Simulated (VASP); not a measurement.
The system is CdF2.

```
CELL_PARAMETERS angstrom
0.00000 2.30667 2.30667
2.30667 0.00000 2.30667
2.30667 2.30667 0.00000
ATOMIC_POSITIONS crystal
Cd 0.00000 0.00000 0.00000
F 0.25000 0.25000 0.25000
F 0.75000 0.75000 0.75000
```

```yaml
Program: VASP 6.6.1
Task: relaxation of cell and atoms
Functional: PBE
Potentials_or_basis: VASP PAW PBE potentials, release 64 (Cd, F)
Cutoff: 600 eV
k_mesh: 8 × 8 × 8
Occupations: fermi-dirac, width 0.02 eV
Spin: no spin polarisation
```

At the start: pressure 176.1 GPa; volume 8.18 Å³/atom.

**Question.** Where does the relaxation end?

**Answer.** Over 5 steps the energy falls by 1827.1 meV/atom and the volume is 13.28 Å³/atom (+62.4 %); space group Fm-3m (No. 225, to 0.1 Å) before and after.

The path:
```
step  energy change (eV)  largest force (eV/Å)  pressure (GPa)  volume (Å³)
   1              0.0000                0.0000          176.07        24.55
   2              1.1305                0.0000          -54.95        72.35
   3             -5.4041                0.0000           -8.69        42.58
   4             -5.4688                0.0000           -3.64        40.92
   5             -5.4812                0.0000           -0.01        39.85
```

Final structure:
```
CELL_PARAMETERS angstrom
0.00000 2.71107 2.71107
2.71107 0.00000 2.71107
2.71107 2.71107 0.00000
ATOMIC_POSITIONS crystal
Cd 0.00000 0.00000 0.00000
F 0.25000 0.25000 0.25000
F 0.75000 0.75000 0.75000
```

Caveat: the volume moved by over 15 % at a fixed basis, so the end points are rough.

Timing: the PBE cell relaxation behind this (3 atoms in its input) took 40 s (wall time) on one MPI rank of Intel Xeon 6975P-C (Granite Rapids). The command was `mpirun -np 1 vasp_std > vasp.out`. The host was shared with other jobs, which can slow a run.
